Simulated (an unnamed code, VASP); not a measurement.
**Au: VASP beside the unnamed code**

File INCAR:

```
SYSTEM = Au
  ALGO = Fast
  EDIFF = 1E-7
  ENCUT = 520
  GGA = PS
  ISIF = 2
  ISMEAR = 0
  LASPH = .TRUE.
  LCHARG = .FALSE.
  LREAL = .FALSE.
  LWAVE = .FALSE.
  NBANDS = 54
  NELM = 100
  PREC = Accurate
  SIGMA = 0.15
```

File KPOINTS:

```
k-points
0
G
  10 10 10
  0 0 0
```

POSCAR

```
Au
1.0
   -4.0910000000     -4.0910000000      0.0000000000
   -4.0910000000      0.0000000000     -4.0910000000
    0.0000000000     -4.0910000000     -4.0910000000
Au
8
Direct
    0.4870366638      0.5000000000      0.5000000000
    0.0000000000      0.5000000000      0.5000000000
    0.5000000000      0.0000000000      0.5000000000
    0.0000000000      0.0000000000      0.5000000000
    0.5000000000      0.5000000000      0.0000000000
    0.0000000000      0.5000000000      0.0000000000
    0.5000000000      0.0000000000      0.0000000000
    0.0000000000      0.0000000000      0.0000000000
```

Input for the unnamed code:

```yaml
crystal:
  lattice:
    - [-4.091, -4.091, 0.0]
    - [-4.091, 0.0, -4.091]
    - [0.0, -4.091, -4.091]
  atoms:
    - { symbol: Au, position: [0.4870366638, 0.5, 0.5] }
    - { symbol: Au, position: [0.0, 0.5, 0.5] }
    - { symbol: Au, position: [0.5, 0.0, 0.5] }
    - { symbol: Au, position: [0.0, 0.0, 0.5] }
    - { symbol: Au, position: [0.5, 0.5, 0.0] }
    - { symbol: Au, position: [0.0, 0.5, 0.0] }
    - { symbol: Au, position: [0.5, 0.0, 0.0] }
    - { symbol: Au, position: [0.0, 0.0, 0.0] }
basis:
  ecutwfc: 420
kpoints:
  mp_grid: { grid: [10, 10, 10] }
hamiltonian:
  xc: pbesol
scf:
  occupations: { method: gaussian, width: 0.15 }
output:
  forces: true
  stress: true
  eigenvalues: true
```

Alike in both runs: task single point; functional PBEsol; k mesh 10 × 10 × 10; occupations gaussian, width 0.15 eV; no spin polarisation.

|  | VASP | unnamed code |
| --- | --- | --- |
| version | VASP 6.6.1 | unnamed code |
| potentials or method | VASP PAW PBE potentials, release 64 (Au) | scalar-relativistic, plane waves, PAW |
| plane-wave cutoff (eV) | 520 | 420 |
| valence electrons in the cell | 88 | 152 |

VASP gave:

* gap on the k mesh at the Fermi level (eV): none
* pressure (GPa): -1.1
* traceless stress, the component that is largest in VASP (GPa): 0.05
* rms of the force components (eV/Å): 0.141

Which values does the unnamed code return?

gap on the k mesh at the Fermi level (eV): none; pressure (GPa): -0.8; traceless stress, the component that is largest in VASP (GPa): 0.05; rms of the force components (eV/Å): 0.141.

VASP's potentials were made for PBE, not for PBEsol. Atom by atom the forces differ by 0.001 eV/Å (rms over components). A gap of «none» marks a metal or a gap that the smearing closes. The functional is the same, so the differences come from potentials, cutoffs and numerics. VASP's potentials hold 88 valence electrons a cell and the unnamed code's 152, so a difference there can come from the potentials and not from the codes.

Spin-orbit coupling is off throughout.

Run times:

|  | VASP | unnamed code |
| --- | --- | --- |
| wall time | not given | 77 s |
| run on | 1 core | 2 threads |
| processor | virtual AMD Turin | Arm Neoverse V2 |
| launch command | `mpirun -np 1 vasp_std > vasp.out` | `dft run input.yaml --threads 2 --pin off --max-ram 5120MiB --backend cpu --events-out ev --progress --plain --runs-dir out` |

Each time is that of a single run on a shared host, so it is rough. A time includes anything else that the run computed. The unnamed code was a development build. These times show the scale of the cost.
